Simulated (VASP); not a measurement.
# Nd3Si2I (R3m) in VASP: relaxation of cell and atoms with PBE

Aim: the relaxation of cell and atoms of Nd3Si2I with PBE.

Program: VASP 6.6.1. These are calculated values, not measurements. Logs are shortened: lines on timing, memory, paths and dates and some standing lists are left out, and cuts for length are marked.

### Step 1. The cell of the first run

It takes space group R3m (No. 160, trigonal). Conventional cell: a = 7.216 Å, b = 7.216 Å, c = 11.945 Å, α = 90.00°, β = 90.00°, γ = 120.00°. Nd (site symmetry m) has 1 Si at 2.30 Å and 2 I at 2.88 to 2.92 Å within 3.0 Å. Si (site symmetry 3m) has 1 I at 1.80 Å and 3 Nd at 2.30 Å within 2.4 Å. Si (site symmetry 3m) has 4 Si at 3.13 to 4.25 Å and 9 Nd at 3.70 to 3.93 Å and 3 I at 4.27 Å within 4.3 Å. Within 2.4 Å of I (site symmetry 3m) lie 1 Si at 1.80 Å.

The cell was generated, and may not be a known phase.

### Step 2. Relaxation of cell and atoms, PBE

File INCAR:

```
PREC = Accurate
ENCUT = 500
EDIFF = 1E-7
ISMEAR = 0
SIGMA = 0.15
LREAL = F
LASPH = T
NELM = 200
ALGO = Normal
ISIF = 3
LWAVE = F
LCHARG = F
GGA = PE
IBRION = 2
NSW = 36
EDIFFG = -0.08
GGA_COMPAT = F
NELMIN = 4
LMAXMIX = 6
```

File KPOINTS:

```
regular mesh
0
Gamma
  2 2 2
```

File POSCAR:

```
Nd3Si2I
1.0
    3.6080584600      2.0831135200      3.9818118100
   -3.6080584600      2.0831135200      3.9818118100
    0.0000000000     -4.1662270500      3.9818118100
Nd Si I
3 2 1
Direct
    0.8508779100      0.4021469500      0.8508779100
    0.8508779100      0.8508779100      0.4021469500
    0.4021469500      0.8508779100      0.8508779100
    0.0401205500      0.0401205500      0.0401205500
    0.3017828200      0.3017828200      0.3017828200
    0.8890277600      0.8890277600      0.8890277600
```

Potentials or basis: VASP PAW PBE potentials, release 64 (Nd_3, Si, I), 4f in core.

On the command line:

```
> cat potpaw_PBE.64/Nd_3/POTCAR potpaw_PBE.64/Si/POTCAR potpaw_PBE.64/I/POTCAR > POTCAR
> mpirun -np 1 vasp_std > vasp.out
```

OUTCAR:

```text
PREC = Accurate
   ENCUT = 500
   EDIFF = 1E-7
   ISMEAR = 0
   LREAL = F
   LASPH = T
   NELM = 200
   ISIF = 3
   GGA = PE
   IBRION = 2
   NSW = 36
   EDIFFG = -0.08
   NELMIN = 4

 ion  position               nearest neighbor table
   1  0.851  0.402  0.851-   4 2.30   6 2.88   6 2.92   3 3.24   2 3.24
   2  0.851  0.851  0.402-   4 2.30   6 2.88   6 2.92   3 3.24   1 3.24
   3  0.402  0.851  0.851-   4 2.30   6 2.88   6 2.92   1 3.24   2 3.24
   4  0.040  0.040  0.040-   6 1.80   3 2.30   1 2.30   2 2.30   5 3.13
   5  0.302  0.302  0.302-   4 3.13
   6  0.889  0.889  0.889-   4 1.80   1 2.88   3 2.88   2 2.88   3 2.92   1 2.92   2 2.92

  LATTYP: Found a trigonal (rhomboedric) cell.
 ALAT       =     5.7630090299
 COS(alpha) =     0.2160677578

  Lattice vectors:

 A1 = (   3.6080584600,   2.0831135200,   3.9818118100)
 A2 = (  -3.6080584600,   2.0831135200,   3.9818118100)
 A3 = (   0.0000000000,  -4.1662270500,   3.9818118100)

Analysis of symmetry for initial positions (statically):
=====================================================================
 Subroutine PRICEL returns:
 Original cell was already a primitive cell.

 Routine SETGRP: Setting up the symmetry group for a
 trigonal (rhombohedral) supercell.

 Subroutine GETGRP returns: Found  6 space group operations
 (whereof  6 operations were pure point group operations)
 out of a pool of 12 trial point group operations.

The static configuration has the point symmetry C_3v.

Analysis of symmetry for dynamics (positions and initial velocities):
=====================================================================
 Subroutine PRICEL returns:
 Original cell was already a primitive cell.

 Routine SETGRP: Setting up the symmetry group for a
 trigonal (rhombohedral) supercell.

 Subroutine GETGRP returns: Found  6 space group operations
 (whereof  6 operations were pure point group operations)
 out of a pool of 12 trial point group operations.

The dynamic configuration has the point symmetry C_3v.

 Subroutine INISYM returns: Found  6 space group operations
 (whereof  6 operations are pure point group operations),
 and found     1 'primitive' translations

----------------------------------------------------------------------------------------

                                     Primitive cell

  volume of cell :     179.5637

  direct lattice vectors                    reciprocal lattice vectors
     3.608058460  2.083113520  3.981811810     0.138578686  0.080008442  0.083713985
    -3.608058460  2.083113520  3.981811810    -0.138578686  0.080008442  0.083713985
     0.000000000 -4.166227050  3.981811810     0.000000000 -0.160016883  0.083713985

[... 69 lines left out ...]
   NELM   =    200;   NELMIN=  4; NELMDL= -5     # of ELM steps
   EDIFF  = 0.1E-06   stopping-criterion for ELM
   LREAL  =      F    real-space projection
   EDIFFG = -.8E-01   stopping-criterion for IOM
   NSW    =     36    number of steps for IOM
   IBRION =      2    ionic relax: 0-MD 1-quasi-New 2-CG
   NFREE  =      1    steps in history (QN), initial steepest desc. (CG)
   ISIF   =      3    stress and relaxation
   ISYM   =      2    0-nonsym 1-usesym 2-fastsym
   POTIM  = 0.5000    time-step for ionic-motion
   TEBEG  =    0.0;   TEEND  =   0.0 temperature during run
   PSTRESS=    0.0 pullay stress
   NELECT =      48.0000    total number of electrons
   NUPDOWN=      -1.0000    fix difference up-down
   EMIN   =  10.00;   EMAX   =-10.00  energy-range for DOS
   EFERMI =   0.00;   METHOD = LEGACY
   ISMEAR =     0;   SIGMA  =   0.15  broadening in eV -4-tet -1-fermi 0-gaus
   EFERMI_NEDOS =   21; number of points for ismear=-14 and -15
   IALGO  =     38    algorithm
   IMIX   =      4    mixing-type and parameters
     AMIX     =   0.40;   BMIX     =  1.00
     AMIX_MAG =   1.60;   BMIX_MAG =  1.00
  volume/ion in A,a.u.               =      29.93       201.96
  Fermi-wavevector in a.u.,A,eV,Ry     =   1.054587  1.992880 15.131770  1.112154
  Thomas-Fermi vector in A             =   2.189753
   LORBIT       =      0    0 simple, 1 ext, 2 COOP (PROOUT), +10 PAW based schemes
   GGA     = PE    functional components
   LHFCALC =     F    Hartree Fock is set to
   AEXX    =    0.0000 exact exchange contribution
   IVDW    =     0    specifies the selected vdW correction
   LEPSILON=     F    determine dielectric tensor
   LRPA    =     F    only Hartree local field effects (RPA)
 conjugate gradient relaxation of ions
 non-spin polarized calculation
 Gauss-broadening in eV      SIGMA  =   0.15
  energy-cutoff  :      500.00
  volume of cell :      179.56
 maximum number of plane-waves:      4581
   NGX = 21   NGY = 21   NGZ = 21

--------------------------------------- Ionic step        1  -------------------------------------------

 number of electron      48.0000000 magnetization

 Free energy of the ion-electron system (eV)
  ---------------------------------------------------
  ext. energy  EPLUGINS =         0.00000000
  ---------------------------------------------------
  free energy    TOTEN  =       -11.91458281 eV

  energy without entropy =      -11.87024546  energy(sigma->0) =      -11.89241414

 E-fermi :   4.8395     XC(G=0):  -9.2519

 val. band max:        4.4142122539   @ k =   0.5000   0.5000   0.0000
 cond. band min:       4.9323457895   @ k =   0.5000   0.5000   0.0000
 fundamental gap:      0.5181335357
 Fermi energy:         4.8395382064

 k-point     1 :       0.0000    0.0000    0.0000
  band No.  band energies     occupation
      1     -33.6620      2.00000
      2     -33.5022      2.00000
      3     -33.5022      2.00000
      4     -16.5679      2.00000
      5     -15.3965      2.00000
      6     -15.3965      2.00000
[... 226 lines left out ...]
  FREE ENERGIE OF THE ION-ELECTRON SYSTEM (eV)
  ---------------------------------------------------
  free  energy   TOTEN  =       -15.4671000176 eV

  energy  without entropy=      -15.3882376816  energy(sigma->0) =      -15.42766885

[... ionic steps 4 to 22 ...]

--------------------------------------- Ionic step       23  -------------------------------------------

 number of electron      48.0000000 magnetization

------------------------ aborting loop because EDIFF is reached ----------------------------------------
[... 75 lines left out ...]
--------------------------------------- Ionic step       25  -------------------------------------------

 number of electron      48.0000000 magnetization

 Free energy of the ion-electron system (eV)
  ---------------------------------------------------
  ext. energy  EPLUGINS =         0.00000000
  ---------------------------------------------------
  free energy    TOTEN  =       -27.05758760 eV

  energy without entropy =      -27.00581289  energy(sigma->0) =      -27.03170024

 E-fermi :   3.9213     XC(G=0):  -8.8236

 val. band max:        3.8310408186   @ k =   0.5000   0.5000   0.5000
 cond. band min:       3.9380238041   @ k =   0.5000   0.5000   0.0000
 fundamental gap:      0.1069829854
 Fermi energy:         3.9212872358

 k-point     1 :       0.0000    0.0000    0.0000
  band No.  band energies     occupation
      1     -34.4781      2.00000
      2     -34.2784      2.00000
      3     -34.2784      2.00000
      4     -16.6168      2.00000
      5     -15.9027      2.00000
      6     -15.9027      2.00000
[... 146 lines left out ...]
  FREE ENERGIE OF THE ION-ELECTRON SYSTEM (eV)
  ---------------------------------------------------
  free  energy   TOTEN  =       -27.0575875984 eV

  energy  without entropy=      -27.0058128898  energy(sigma->0) =      -27.03170024

 reached required accuracy - stopping structural energy minimisation
```

CONTCAR:

```text
Nd3Si2I
   1.00000000000000
     3.3209716187683784    1.9173638543897695    5.2399126727532046
    -3.3209716187683784    1.9173638543897695    5.2399126727532046
     0.0000000000000000   -3.8347277202300929    5.2399126741213218
  Nd              Si              I
     3     2     1
Direct
     0.8476251682803572    0.3373494202762564    0.8476251682761151
     0.8476251682828175    0.8476251682828175    0.3373494202743686
     0.3373494202762564    0.8476251682803572    0.8476251682761151
     0.1550185791916515    0.1550185791916515    0.1550185792198765
     0.3037131741245372    0.3037131741245372    0.3037131741226696
     0.8435023898443798    0.8435023898443798    0.8435023898308548

  0.00000000E+00  0.00000000E+00  0.00000000E+00
  0.00000000E+00  0.00000000E+00  0.00000000E+00
  0.00000000E+00  0.00000000E+00  0.00000000E+00
  0.00000000E+00  0.00000000E+00  0.00000000E+00
  0.00000000E+00  0.00000000E+00  0.00000000E+00
  0.00000000E+00  0.00000000E+00  0.00000000E+00
```

Wall time 6.9 min (1 thread of Intel Xeon 6975P-C (Granite Rapids), shared host); peak memory 0.28 GiB.

Results:

```yaml
Free_energy: -27.0576 eV
Relaxed_volume: 33.37 Å³/atom
Relaxed_cell: a = 6.493 Å, b = 6.493 Å, c = 6.493 Å, α = 61.52°, β = 61.52°, γ = 61.52°
Space_group_after_relaxing_to_0.1_Å: R3m (No. 160)
Energy_gained_by_relaxing: 2523.8 meV/atom
Ionic_steps: 25
Pressure_after_relaxing: -0.1 GPa
Largest_force_after_relaxing: 0.070 eV/Å
Band_gap_on_the_k_mesh: zero (bands 24 and 25 overlap by 0.11 eV)
```

Forces on the atoms (eV/Å):
```
Nd  -0.008  0.004 -0.009
Nd   0.000 -0.009 -0.009
Nd   0.008  0.004 -0.009
Si   0.000  0.000  0.058
Si   0.000  0.000  0.040
I    0.000  0.000 -0.070
```

Step by step:
| step | energy change (eV) | largest force (eV/Å) | pressure (GPa) | volume (Å³) |
| --- | --- | --- | --- | --- |
| 1 | 0.0000 | 30.0281 | 31.05 | 179.56 |
| 2 | -1.9959 | 16.0142 | 6.42 | 370.83 |
| 3 | -3.5525 | 14.5806 | 5.65 | 347.47 |
| 4 | -4.8090 | 13.5175 | 5.13 | 328.06 |
| 5 | -8.8113 | 10.2899 | 5.89 | 247.04 |
| 6 | -9.2553 | 8.3837 | 9.86 | 211.69 |
| 7 | -9.2680 | 9.2928 | 8.06 | 223.82 |
| 8 | -11.5171 | 1.2027 | -4.89 | 299.64 |
| 9 | -11.9403 | 1.6572 | -3.05 | 270.42 |
| 10 | -11.9418 | 1.6798 | -2.93 | 269.22 |
| 11 | -12.6605 | 2.2279 | -2.07 | 249.67 |
| 12 | -13.2514 | 1.9146 | 3.41 | 210.42 |
| 13 | -13.3000 | 2.3940 | 0.96 | 222.12 |
| 14 | -13.3166 | 2.2876 | 1.66 | 218.22 |
| 15 | -13.7069 | 1.8850 | 1.62 | 214.98 |
| 16 | -13.7388 | 2.4536 | 1.79 | 213.85 |
| 17 | -14.1835 | 1.8078 | -0.18 | 217.71 |
| 18 | -14.4355 | 1.5477 | -2.47 | 222.41 |
| 19 | -14.7333 | 1.2774 | -2.21 | 213.98 |
| 20 | -14.8397 | 1.0136 | -1.73 | 206.92 |
| 21 | -15.0356 | 1.0197 | 0.07 | 198.36 |
| 22 | -15.0589 | 0.9953 | 1.12 | 194.44 |
| 23 | -15.1231 | 0.4823 | 0.63 | 196.64 |
| 24 | -15.1389 | 0.1903 | 0.33 | 198.49 |
| 25 | -15.1430 | 0.0702 | -0.14 | 200.19 |

Final structure:
```yaml
crystal:
  lattice:
    - [3.32097, 1.91736, 5.23991]
    - [-3.32097, 1.91736, 5.23991]
    - [0.00000, -3.83473, 5.23991]
  atoms:
    - { symbol: Nd, position: [0.84763, 0.33735, 0.84763] }
    - { symbol: Nd, position: [0.84763, 0.84763, 0.33735] }
    - { symbol: Nd, position: [0.33735, 0.84763, 0.84763] }
    - { symbol: Si, position: [0.15502, 0.15502, 0.15502] }
    - { symbol: Si, position: [0.30371, 0.30371, 0.30371] }
    - { symbol: I, position: [0.84350, 0.84350, 0.84350] }
```

Levels at points of the mesh, in eV from the Fermi level:
| k point | band 20 | band 21 | band 22 | band 23 | band 24 | band 25 | band 26 | band 27 | band 28 |
| --- | --- | --- | --- | --- | --- | --- | --- | --- | --- |
| (0.00, 0.00, 0.00) | -1.90 | -1.90 | -1.82 | -1.02 | -1.02 | 0.22 | 0.22 | 0.64 | 0.93 |
| (0.50, 0.00, 0.00) | -2.12 | -1.54 | -1.08 | -0.95 | -0.35 | 0.41 | 0.73 | 1.11 | 1.21 |
| (0.50, 0.50, 0.00) | -1.99 | -1.62 | -0.90 | -0.52 | 0.02 | 0.23 | 0.80 | 0.82 | 1.23 |
| (0.50, 0.50, 0.50) | -1.31 | -1.31 | -1.14 | -0.82 | -0.82 | -0.09 | -0.09 | 1.20 | 2.16 |

Caveat: the k points lie up to 0.58 Å⁻¹ apart in the final cell; spin-orbit coupling is left out, which moves the levels of the heavy elements; the 4f electrons are frozen in the core, so they carry no moment and show no levels; the run has no spin polarisation; the relaxation stopped at a loose force limit of 0.08 eV/Å, so its end isn't a converged minimum. Spin polarisation is off, so any magnetic state and its effect on volume and gap are missing.

The gap in the log of VASP goes by the Fermi energy; the results here count the filled bands.